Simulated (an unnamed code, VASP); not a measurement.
# WSe2 in VASP and in the unnamed code

```
Se W
1.0
     3.31610    0.00000    0.00000
    -1.65805    2.87183    0.00000
     0.00000    0.00000   21.96000
Se W
2 1
Direct
  0.66667 0.33333 0.34558
  0.66667 0.33333 0.49642
  0.33333 0.66667 0.42096
```

Alike in both runs: task single point; functional PBEsol; k mesh 12 × 12 × 1; occupations gaussian, width 0.04 eV; no spin polarisation.

```csv
,VASP,unnamed code
version,VASP 6.6.1,unnamed code
potentials or method,"VASP PAW PBE potentials, release 64 (Se, W_sv), cutoff 400 eV","scalar-relativistic, plane waves, PAW"
valence electrons in the cell,26,46
```

The unnamed code gave:

| Property | Result |
| --- | --- |
| gap on the k mesh at the Fermi level (eV) | 1.51 |
| least direct gap on the mesh (eV) | 1.51 |
| rms of the force components (eV/Å) | 0.012 |

Problem. Estimate VASP's values.

Solution. gap on the k mesh at the Fermi level (eV): 1.51; least direct gap on the mesh (eV): 1.51; rms of the force components (eV/Å): 0.023.

VASP's potentials were made for PBE, not for PBEsol, and the unnamed code warns of the same on its side. VASP's potentials hold 26 valence electrons a cell and the unnamed code's 46, so a difference there can come from the potentials and not from the codes.

Neither program's run includes spin-orbit coupling.

Run times:

|  | VASP | unnamed code |
| --- | --- | --- |
| wall time | not given | 9 s |
| run on | 1 core | 2 threads |
| processor | Intel Xeon 8259CL | Arm Neoverse V2 |
| launch command | `mpirun -np 1 vasp_std > vasp.out` | `dft run input.yaml --threads 2 --pin off --max-ram 5120MiB --backend cpu --events-out ev --progress --plain --runs-dir out` |

Each time is that of a single run on a host shared with other jobs, which can slow it. A time includes anything else that the run computed. The unnamed code was a development build.
